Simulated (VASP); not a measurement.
A run of VASP 6.6.1 is set up as follows.

The input POSCAR:

```
Nb
1.0
   -1.9635740000      1.9509020000      1.9493130000
    1.9341310000     -2.0160460000      1.9850140000
    1.9957180000      2.0481900000     -2.0144570000
Nb
1
Direct
    0.0031910000      0.9551760000      0.0056290000
```

The input INCAR.step1:

```
SYSTEM = Nb
PREC = Accurate
ENCUT = 550
ISMEAR = -1
SIGMA = 0.0577
LREAL = .False.
LASPH = .True.
NELM = 120
NBANDS = 12
GGA = PE
ALGO = Normal
EDIFF = 1E-5
LWAVE = .True.
LCHARG = .False.
GGA_COMPAT = .False.
```

INCAR.step2

```
SYSTEM = Nb
PREC = Accurate
ENCUT = 550
EDIFF = 1E-6
ISMEAR = -1
SIGMA = 0.0577
LREAL = .False.
LASPH = .True.
NELM = 120
ALGO = Normal
ISIF = 2
LWAVE = .False.
LCHARG = .True.
METAGGA = R2SCAN
LMIXTAU = .True.
LELF = .True.
LVHAR = .True.
NBANDS = 12
ISTART = 1
GGA_COMPAT = .False.
```

File KPOINTS:

```
Automatic mesh
0
Gamma
  6 6 6
  0 0.5 0.5
```

Potentials or basis: VASP PAW PBE potentials, release 64 (Nb_sv).

The run is started by

```console
$ cat potpaw_PBE.64/Nb_sv/POTCAR > POTCAR
$ cp INCAR.step1 INCAR
$ mpirun -np 1 vasp_std > vasp.out
$ cp INCAR.step2 INCAR
$ mpirun -np 1 vasp_std > vasp.out
```

Task: Estimate the pressure.

Result: -32.5 GPa.

Task: Estimate the band gap on the k mesh.

Result: Zero (an odd number of electrons rules out a gap without spin polarisation).

Stress tensor (GPa, compression positive):
```
-31.91   0.32  -0.35
  0.32 -32.76  -0.33
 -0.35  -0.33 -32.73
```

Caveat: the k points lie up to 0.37 Å⁻¹ apart, too coarse for converged energies and pressures of a metal; the PAW data sets were made with another functional, which shifts forces and pressure a little.

Run time: the r2SCAN single point behind this took 4.9 min of wall time on one MPI rank of Intel Xeon 8481C. The host was shared, so the time is rough.
